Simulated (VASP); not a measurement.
Input of a VASP 6.6.1 run:

The input INCAR:

```
SYSTEM = HfSnO4
ALGO = Normal
EDIFF = 1E-6
EDIFFG = -0.01
ENCUT = 600
GGA = PE
IBRION = 2
ISIF = 3
ISMEAR = 0
LASPH = .TRUE.
LCHARG = .FALSE.
LREAL = .FALSE.
LWAVE = .FALSE.
NELM = 100
NSW = 100
PREC = Accurate
SIGMA = 0.02
```

File KPOINTS:

```
k-points
0
G
  8 8 6
  0 0 0
```

File POSCAR:

```
HfSnO4
1.0
    3.5998554917      0.0000000000      0.0000000000
    0.0000000000      3.5998554917      0.0000000000
    0.0000000000      0.0000000000      5.4270476059
Hf Sn O
1 1 4
Direct
    0.0000000000      0.0000000000      0.0000000000
    0.5000000000      0.5000000000      0.5000000000
    0.0000000000      0.5000000000      0.6842662688
    0.5000000000      0.0000000000      0.8217961305
    0.5000000000      0.0000000000      0.3157337312
    0.0000000000      0.5000000000      0.1782038695
```

Potentials or basis: VASP PAW PBE potentials, release 64 (Hf_pv, Sn_d, O).

Run with:

```bash
$ cat potpaw_PBE.64/Hf_pv/POTCAR potpaw_PBE.64/Sn_d/POTCAR potpaw_PBE.64/O/POTCAR > POTCAR
$ mpirun -np 1 vasp_std > vasp.out
```

**Question.** What does it give for the band gap on the k mesh?

**Answer.** 1.77 eV (least direct gap 1.90 eV).

**Question.** What does it give for the relaxed volume?

**Answer.** 11.62 Å³/atom.

Final structure:
```
CELL_PARAMETERS angstrom
3.59264 0.00000 0.00000
0.00000 3.59264 0.00000
0.00000 0.00000 5.40053
ATOMIC_POSITIONS crystal
Hf 0.00000 0.00000 0.00000
Sn 0.50000 0.50000 0.50000
O 0.00000 0.50000 0.68672
O 0.50000 0.00000 0.82132
O 0.50000 0.00000 0.31328
O 0.00000 0.50000 0.17868
```

Caveat: spin-orbit coupling is left out, which moves the levels of the heavy elements. A k mesh can miss the band edges.

The PBE cell relaxation behind this (6 atoms in its input) took 9.7 min (wall time) on one MPI rank of Intel Xeon 8481C. The host was shared with other jobs, which can slow a run.
